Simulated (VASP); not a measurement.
# ZnC2 (I4/mmm) in VASP: notebook

ZnC2 is run at these levels: PBEsol; tasks: vibrations by perturbation theory.

Everything below comes from runs of VASP 6.6.1. Logs are shortened: lines on timing, memory, paths and dates and some standing lists are left out, and cuts for length are marked.

**1. The cell of the first run**

Symmetry: I4/mmm, No. 139, tetragonal system. The conventional cell has a = 3.532 Å, b = 3.532 Å, c = 5.058 Å, α = 90.00°, β = 90.00°, γ = 90.00°. Within 2.6 Å of Zn (site symmetry 4/mmm) lie 10 C at 1.91 to 2.57 Å. Within 1.7 Å of C (site symmetry 4mm) lie 1 C at 1.24 Å.

**2. Vibrations by perturbation theory, PBEsol**

The input, INCAR:

```
SYSTEM = ZnC2
ALGO     = Normal         ! electronic algorithm
EDIFF    = 1E-8           ! SCF threshold, eV
ENCUT    = 520            ! plane-wave cutoff, eV
GGA      = PS             ! functional
IBRION   = 8              ! ionic algorithm
ISIF     = 2              ! what is computed and relaxed
ISMEAR   = 0              ! smearing method
LASPH    = .True.         ! aspherical terms in the spheres
LCHARG   = .True.         ! write CHGCAR
LEPSILON = .True.         ! dielectric tensor by DFPT
LREAL    = .False.        ! projectors in reciprocal space
LWAVE    = .False.        ! write WAVECAR
NBANDS   = 17             ! bands
NELM     = 80             ! most SCF steps
NSW      = 1              ! ionic steps
PREC     = Accurate       ! precision mode
SIGMA    = 0.01           ! smearing width, eV
```

The input, KPOINTS:

```
k-points
0
Gamma
  8 8 8
  0 0 0
```

The input, POSCAR:

```
ZnC2
1.0
   -1.7661819061      1.7661819061      2.5288948219
    1.7661819061     -1.7661819061      2.5288948219
    1.7661819061      1.7661819061     -2.5288948219
Zn C
1 2
Direct
    0.0000000000      0.0000000000      0.0000000000
    0.6230248282      0.6230248282      0.0000000000
    0.3769751718      0.3769751718      0.0000000000
```

Potentials or basis: VASP PAW PBE potentials, release 64 (Zn, C).

Launch:

```console
$ cat potpaw_PBE.64/Zn/POTCAR potpaw_PBE.64/C/POTCAR > POTCAR
$ mpirun -np 1 vasp_std > vasp.out
```

OUTCAR:

```text
SYSTEM = ZnC2
   EDIFF = 1E-8
   ENCUT = 520
   GGA = PS
   IBRION = 8
   ISIF = 2
   ISMEAR = 0
   LASPH = .True.
   LEPSILON = .True.
   LREAL = .False.
   NELM = 80
   NSW = 1
   PREC = Accurate

 ion  position               nearest neighbor table
   1  0.000  0.000  0.000-   2 1.91   3 1.91
   2  0.623  0.623  0.000-   3 1.24   1 1.91
   3  0.377  0.377  0.000-   2 1.24   1 1.91

  LATTYP: Found a body centered tetragonal cell.
 ALAT       =     3.5323638122
 C/A-ratio  =     1.4318427865

  Lattice vectors:

 A1 = (  -1.7661819061,   1.7661819061,   2.5288948219)
 A2 = (   1.7661819061,  -1.7661819061,   2.5288948219)
 A3 = (   1.7661819061,   1.7661819061,  -2.5288948219)

Analysis of symmetry for initial positions (statically):
=====================================================================
 Subroutine PRICEL returns:
 Original cell was already a primitive cell.

 Routine SETGRP: Setting up the symmetry group for a
 body centered tetragonal supercell.

 Subroutine GETGRP returns: Found 16 space group operations
 (whereof 16 operations were pure point group operations)
 out of a pool of 16 trial point group operations.

The static configuration has the point symmetry D_4h.

Analysis of symmetry for dynamics (positions and initial velocities):
=====================================================================
 Subroutine PRICEL returns:
 Original cell was already a primitive cell.

 Routine SETGRP: Setting up the symmetry group for a
 body centered tetragonal supercell.

 Subroutine GETGRP returns: Found 16 space group operations
 (whereof 16 operations were pure point group operations)
 out of a pool of 16 trial point group operations.

The dynamic configuration has the point symmetry D_4h.

 Subroutine INISYM returns: Found 16 space group operations
 (whereof 16 operations are pure point group operations),
 and found     1 'primitive' translations

----------------------------------------------------------------------------------------

                                     Primitive cell

  volume of cell :      31.5545

  direct lattice vectors                    reciprocal lattice vectors
    -1.766181906  1.766181906  2.528894822     0.000000000  0.283096548  0.197714826
     1.766181906 -1.766181906  2.528894822     0.283096548  0.000000000  0.197714826
     1.766181906  1.766181906 -2.528894822     0.283096548  0.283096548  0.000000000

  length of vectors
     3.554448772  3.554448772  3.554448772     0.345303935  0.345303935  0.400358977

  position of ions in fractional coordinates (direct lattice)
     0.000000000  0.000000000  0.000000000
     0.623024828  0.623024828  0.000000000
     0.376975172  0.376975172  0.000000000

  ion indices of the primitive-cell ions
   primitive index   ion index
                 1           1
                 2           2
                 3           3

----------------------------------------------------------------------------------------

 KPOINTS: k-points

Automatic generation of k-mesh.
 Grid dimensions read from file:
 generate k-points for:    8    8    8

 Generating k-lattice:

  Cartesian coordinates                     Fractional coordinates (reciprocal lattice)
     0.000000000  0.035387068  0.024714353     0.125000000  0.000000000  0.000000000
[... 627 lines left out ...]
 ------------------------------------------------------

 Free energy of the ion-electron system (eV)
  ---------------------------------------------------
  ---------------------------------------------------
  free energy    TOTEN  =        -0.45187227 eV

  energy without entropy =       -0.45187227

------------------------ aborting loop because EDIFF is reached ----------------------------------------

--------------------------------------- Ionic step        2  -------------------------------------------

------------------------ aborting loop because EDIFF is reached ----------------------------------------

--------------------------------------- Ionic step        3  -------------------------------------------

------------------------ aborting loop because EDIFF is reached ----------------------------------------

 PIEZOELECTRIC TENSOR FIELD DIRECTION 3  (e Angst)
 -----------------------------------------------------------------------------
    -0.00201  0.00000  0.00000           (  0.00001  0.00000  0.00000)
     0.00000 -0.00201  0.00000           (  0.00000  0.00001  0.00000)
     0.00000 -0.00000  0.00485           (  0.00000  0.00000  0.00002)

 PIEZOELECTRIC TENSOR FIELD DIRECTION 3  (C/m^2)
 -----------------------------------------------------------------------------
    -0.00102  0.00000  0.00000
     0.00000 -0.00102  0.00000
     0.00000 -0.00000  0.00247

--------------------------------------- Ionic step        4  -------------------------------------------

------------------------ aborting loop because EDIFF is reached ----------------------------------------

[... ionic steps 5 to 5 ...]

--------------------------------------- Ionic step        6  -------------------------------------------

------------------------ aborting loop because EDIFF is reached ----------------------------------------

--------------------------------------- Ionic step        7  -------------------------------------------

------------------------ aborting loop because EDIFF is reached ----------------------------------------

[... ionic steps 8 to 8 ...]

--------------------------------------- Ionic step        9  -------------------------------------------

 Free energy of the ion-electron system (eV)
  ---------------------------------------------------
  ---------------------------------------------------
  free energy    TOTEN  =        -0.13702970 eV

  energy without entropy =       -0.13702970

------------------------ aborting loop because EDIFF is reached ----------------------------------------

 INTERNAL STRAIN TENSOR  FOR ION    2  DIRECTION 3   (eV/Angst):
 -----------------------------------------------------------------------------
     0.73913  0.00000  0.00000
     0.00000  0.73913  0.00000
     0.00000  0.00000-74.47964

 MACROSCOPIC STATIC DIELECTRIC TENSOR (including local field effects in DFT)
 ------------------------------------------------------
           5.941573     0.000000     0.000000
           0.000000     5.941573     0.000000
           0.000000     0.000000     7.292644
 ------------------------------------------------------

 PIEZOELECTRIC TENSOR (including local field effects)  for field in x, y, z        (e  Angst)
          XX          YY          ZZ          XY          YZ          ZX
  --------------------------------------------------------------------------------
  x     0.00000     0.00000     0.00000     0.00000     0.00000     0.00000
  y     0.00000     0.00000     0.00000     0.00000     0.00000     0.00000
  z     0.00000     0.00000     0.00000     0.00000     0.00000     0.00000

 PIEZOELECTRIC TENSOR (including local field effects)  for field in x, y, z        (C/m^2)
          XX          YY          ZZ          XY          YZ          ZX
  --------------------------------------------------------------------------------
  x     0.00000     0.00000     0.00000     0.00000     0.00000     0.00000
  y     0.00000     0.00000     0.00000     0.00000     0.00000     0.00000
  z     0.00000     0.00000     0.00000     0.00000     0.00000     0.00000

 BORN EFFECTIVE CHARGES (including local field effects) (in |e|, cummulative output)
 ---------------------------------------------------------------------------------
 ion    1
    1     2.72583    -0.00000     0.00000
    2     0.00000     2.72583     0.00000
    3     0.00000     0.00000     1.41449
 ion    2
    1    -1.36291     0.00000     0.00000
    2     0.00000    -1.36291     0.00000
    3     0.00000     0.00000    -0.70725
 ion    3
    1    -1.36291     0.00000     0.00000
    2     0.00000    -1.36291     0.00000
    3     0.00000     0.00000    -0.70725

 INTERNAL STRAIN TENSOR FOR ION    3 for displacements in x,y,z  (eV/Angst):
          X           Y           Z          XY          YZ          ZX
  --------------------------------------------------------------------------------
  x     0.00000     0.00000     0.00000     0.00000     0.00000    -2.01650
  y     0.00000     0.00000     0.00000     0.00000    -2.72216     0.00000
  z    -0.73913    -0.73913    74.47964     0.00000     0.00000     0.00000

 SECOND DERIVATIVES (NOT SYMMETRIZED)
 ------------------------------------
               1X          1Y          1Z          2X          2Y          2Z          3X          3Y          3Z
  1X     2.590645    0.000000    0.000000   -1.295322    0.000000    0.000000   -1.295322    0.000000    0.000000
  1Y     0.000000    2.590645    0.000000    0.000000   -1.295322    0.000000    0.000000   -1.295322    0.000000
  1Z     0.000000    0.000000  -25.306378    0.000000    0.000000   12.653189    0.000000    0.000000   12.653189
  2X    -1.329267    0.000000    0.000000   -2.641022    0.000000    0.000000    3.970289    0.000000    0.000000
  2Y     0.000000   -1.329267    0.000000    0.000000   -2.641022    0.000000    0.000000    3.970289    0.000000
  2Z     0.000000    0.000000   12.628006    0.000000   -0.000000  -95.913471    0.000000    0.000000   83.285465
  3X    -1.329267    0.000000    0.000000    3.970289    0.000000    0.000000   -2.641022    0.000000    0.000000
  3Y     0.000000   -1.329267    0.000000    0.000000    3.970289    0.000000    0.000000   -2.641022    0.000000
  3Z     0.000000    0.000000   12.628006    0.000000    0.000000   83.285465    0.000000   -0.000000  -95.913471

 Eigenvectors and eigenvalues of the dynamical matrix
 ----------------------------------------------------

   1 f  =   60.384970 THz   379.409958 2PiTHz 2014.225796 cm-1   249.732058 meV
             X         Y         Z           dx          dy          dz
      0.000000  0.000000  0.000000     0.000000   -0.000000    0.000000
      0.000000  0.000000  3.151129    -0.000000    0.000000   -0.707107
      0.000000  0.000000  1.906661     0.000000   -0.000000    0.707107
[... 43 lines left out ...]
   9 f/i=    6.060683 THz    38.080397 2PiTHz  202.162637 cm-1    25.064961 meV
             X         Y         Z           dx          dy          dz
      0.000000  0.000000  0.000000    -0.035713   -0.512205   -0.000000
      0.000000  0.000000  3.151129     0.042204    0.605313   -0.000000
      0.000000  0.000000  1.906661     0.042204    0.605313   -0.000000

--------------------------------------------------------------------------------------------------------

 MACROSCOPIC STATIC DIELECTRIC TENSOR IONIC CONTRIBUTION
 ------------------------------------------------------
           0.000000     0.000000    -0.000000
           0.000000     0.000000    -0.000000
          -0.000000    -0.000000     0.453696
 ------------------------------------------------------

 ELASTIC MODULI CONTR FROM IONIC RELAXATION (kBar)
 Direction    XX          YY          ZZ          XY          YZ          ZX
 --------------------------------------------------------------------------------
 XX          -0.3096     -0.3096     31.1963      0.0000     -0.0000     -0.0000
 YY          -0.3096     -0.3096     31.1963      0.0000     -0.0000     -0.0000
 ZZ          31.1963     31.1963  -3143.5372      0.0000      0.0000      0.0000
 XY           0.0000      0.0000      0.0000      0.0000      0.0000      0.0000
 YZ          -0.0000     -0.0000      0.0000      0.0000   -113.8200      0.0000
 ZX          -0.0000     -0.0000      0.0000      0.0000      0.0000    -62.4578
 --------------------------------------------------------------------------------

 PIEZOELECTRIC TENSOR IONIC CONTR  for field in x, y, z        (C/m^2)
          XX          YY          ZZ          XY          YZ          ZX
  --------------------------------------------------------------------------------
  x     0.00000     0.00000    -0.00000     0.00000     0.00000    -0.00000
  y     0.00000     0.00000    -0.00000     0.00000    -0.00000     0.00000
  z     0.00000     0.00000    -0.00000     0.00000     0.00000     0.00000
```

Wall time 15 min (1 thread of Intel Xeon Platinum 8259CL at 2.50GHz (Skylake/Cascade Lake), shared host); peak memory 0.33 GiB.

Results:

| Property | Result |
| --- | --- |
| Electronic dielectric tensor (diagonal) | 5.94, 5.94, 7.29 |
| Born charges (mean of the diagonal) | Zn +2.29; C -1.14 e |
| Highest phonon frequency at Γ | 2014 cm⁻¹ |
| Most unstable mode | 202i cm⁻¹ |

Phonon frequencies in cm⁻¹ (negative: imaginary):
```tsv
q point	frequencies
(0.000, 0.000, 0.000)	-202 -202 0 1 1 387 387 625 2014
```

Electronic dielectric tensor:
```
5.94 0.00 0.00
0.00 5.94 0.00
0.00 0.00 7.29
```

Born effective charge tensors (e):
atom 1, Zn
```
2.73 0.00 0.00
0.00 2.73 0.00
0.00 0.00 1.41
```
atom 2, C
```
-1.36  0.00  0.00
 0.00 -1.36  0.00
 0.00  0.00 -0.71
```
atom 3, C
```
-1.36  0.00  0.00
 0.00 -1.36  0.00
 0.00  0.00 -0.71
```

Caveat: the cell stands under pressure or tension, which shifts response properties; some modes are imaginary; the PAW data sets were made with another functional, which shifts forces and pressure a little.

**3. Vibrations by perturbation theory, PBEsol**

This run uses another cell than the first one, of 11.65 Å³/atom.

The input, INCAR:

```
ALGO = Normal
EDIFF = 1E-8
ENCUT = 520
GGA = PS
IBRION = 8
ISIF = 2
ISMEAR = 0
LASPH = True
LCHARG = True
LEPSILON = True
LREAL = False
LWAVE = False
NELM = 60
NSW = 1
PREC = Accurate
SIGMA = 0.01
```

The input, KPOINTS:

```
k-points
0
Gamma
  8 8 8
```

The input, POSCAR:

```
ZnC2
1.0
   -1.8609692837      1.8609692837      2.5231954889
    1.8609692837     -1.8609692837      2.5231954889
    1.8609692837      1.8609692837     -2.5231954889
Zn C
1 2
Direct
    0.0000000000      0.0000000000      0.0000000000
    0.6232797312      0.6232797312      0.0000000000
    0.3767202688      0.3767202688      0.0000000000
```

Potentials or basis: VASP PAW PBE potentials, release 64 (Zn, C).

Launch:

```console
$ cat potpaw_PBE.64/Zn/POTCAR potpaw_PBE.64/C/POTCAR > POTCAR
$ mpirun -np 1 vasp_std > vasp.out
```

OUTCAR:

```text
EDIFF = 1E-8
   ENCUT = 520
   GGA = PS
   IBRION = 8
   ISIF = 2
   ISMEAR = 0
   LASPH = True
   LEPSILON = True
   LREAL = False
   NELM = 60
   NSW = 1
   PREC = Accurate

 ion  position               nearest neighbor table
   1  0.000  0.000  0.000-   2 1.90   3 1.90
   2  0.623  0.623  0.000-   3 1.24   1 1.90
   3  0.377  0.377  0.000-   2 1.24   1 1.90

  LATTYP: Found a body centered tetragonal cell.
 ALAT       =     3.7219385674
 C/A-ratio  =     1.3558501535

  Lattice vectors:

 A1 = (  -1.8609692837,   1.8609692837,   2.5231954889)
 A2 = (   1.8609692837,  -1.8609692837,   2.5231954889)
 A3 = (   1.8609692837,   1.8609692837,  -2.5231954889)

Analysis of symmetry for initial positions (statically):
=====================================================================
 Subroutine PRICEL returns:
[... 735 lines left out ...]
  2Z     0.000000   -0.000000   13.232109    0.000000    0.000000  -96.714213    0.000000    0.000000   83.482104
  3X    -1.143196    0.000000    0.000000    3.687080    0.000000    0.000000   -2.543884    0.000000    0.000000
  3Y     0.000000   -1.143196    0.000000    0.000000    3.687080    0.000000    0.000000   -2.543884    0.000000
  3Z     0.000000   -0.000000   13.232109    0.000000    0.000000   83.482104    0.000000    0.000000  -96.714213

 Eigenvectors and eigenvalues of the dynamical matrix
 ----------------------------------------------------

   1 f  =   60.552781 THz   380.464347 2PiTHz 2019.823377 cm-1   250.426069 meV
             X         Y         Z           dx          dy          dz
      0.000000  0.000000  0.000000    -0.000000   -0.000000    0.000000
      0.000000  0.000000  3.145313     0.000000    0.000000   -0.707107
      0.000000  0.000000  1.901078    -0.000000   -0.000000    0.707107
[... 43 lines left out ...]
   9 f/i=    5.654657 THz    35.529258 2PiTHz  188.619054 cm-1    23.385772 meV
             X         Y         Z           dx          dy          dz
      0.000000  0.000000  0.000000    -0.521613   -0.020461    0.000000
      0.000000  0.000000  3.145313     0.602654    0.023640    0.000000
      0.000000  0.000000  1.901078     0.602654    0.023640    0.000000

--------------------------------------------------------------------------------------------------------

 MACROSCOPIC STATIC DIELECTRIC TENSOR IONIC CONTRIBUTION
 ------------------------------------------------------
          -0.000000     0.000000     0.000000
           0.000000    -0.000000     0.000000
           0.000000     0.000000     0.460982
 ------------------------------------------------------

 ELASTIC MODULI CONTR FROM IONIC RELAXATION (kBar)
 Direction    XX          YY          ZZ          XY          YZ          ZX
 --------------------------------------------------------------------------------
 XX          -0.0483     -0.0483     11.6547      0.0000      0.0000     -0.0000
 YY          -0.0483     -0.0483     11.6547      0.0000      0.0000     -0.0000
 ZZ          11.6547     11.6547  -2813.5060      0.0000     -0.0000      0.0000
 XY           0.0000      0.0000      0.0000      0.0000      0.0000      0.0000
 YZ           0.0000      0.0000     -0.0000      0.0000    -79.0665     -0.0000
 ZX          -0.0000     -0.0000      0.0000      0.0000     -0.0000    -43.9654
 --------------------------------------------------------------------------------

 PIEZOELECTRIC TENSOR IONIC CONTR  for field in x, y, z        (C/m^2)
          XX          YY          ZZ          XY          YZ          ZX
  --------------------------------------------------------------------------------
  x    -0.00000    -0.00000     0.00000     0.00000     0.00000     0.00000
  y    -0.00000    -0.00000     0.00000     0.00000     0.00000     0.00000
  z     0.00000     0.00000    -0.00000     0.00000    -0.00000    -0.00000
```

stdout:

```text
POSCAR found type information on POSCAR ZnC
 POSCAR found :  2 types and       3 ions
 scaLAPACK will be used
 -----------------------------------------------------------------------------
|                                                                             |
|                                                                             |
[... 47 lines left out ...]
 first order change of Fermi-energy   0.75574E-04
 force on displaced ion       2 direction 1 :  -2.544   0.000  -0.002
 Born effective charge ion    2 direction 1 :  -1.310   0.000   0.000
 Linear response progress:
 first order change of Fermi-energy   0.93486E+01
 force on displaced ion       2 direction 3 :   0.000   0.000 -96.714
 Born effective charge ion    2 direction 3 :   0.000   0.000  -0.765
 Born effective charges drift removed
 Linear response finished
```

It took 16 min on 1 thread of Intel Xeon Platinum 8259CL at 2.50GHz (Skylake/Cascade Lake), shared host; peak memory 0.31 GiB.

What came out:

```yaml
Electronic_dielectric_tensor_diagonal: 5.36, 5.36, 6.69
Born_charges_mean_of_the_diagonal: Zn +2.26; C -1.13 e
Highest_phonon_frequency_at_Γ: 2020 cm⁻¹
Most_unstable_mode: 189i cm⁻¹
```

Phonon frequencies in cm⁻¹ (negative: imaginary):
```csv
q point,frequencies
"(0.000, 0.000, 0.000)",-189 -189 0 1 1 376 376 640 2020
```

Electronic dielectric tensor:
```
5.36 0.00 0.00
0.00 5.36 0.00
0.00 0.00 6.69
```

Born effective charge tensors (e):
atom 1, Zn
```
2.62 0.00 0.00
0.00 2.62 0.00
0.00 0.00 1.53
```
atom 2, C
```
-1.31  0.00  0.00
 0.00 -1.31  0.00
 0.00  0.00 -0.77
```
atom 3, C
```
-1.31  0.00  0.00
 0.00 -1.31  0.00
 0.00  0.00 -0.77
```

Caveat: the cell stands under pressure or tension, which shifts response properties; some modes are imaginary; the PAW data sets were made with another functional, which shifts forces and pressure a little.
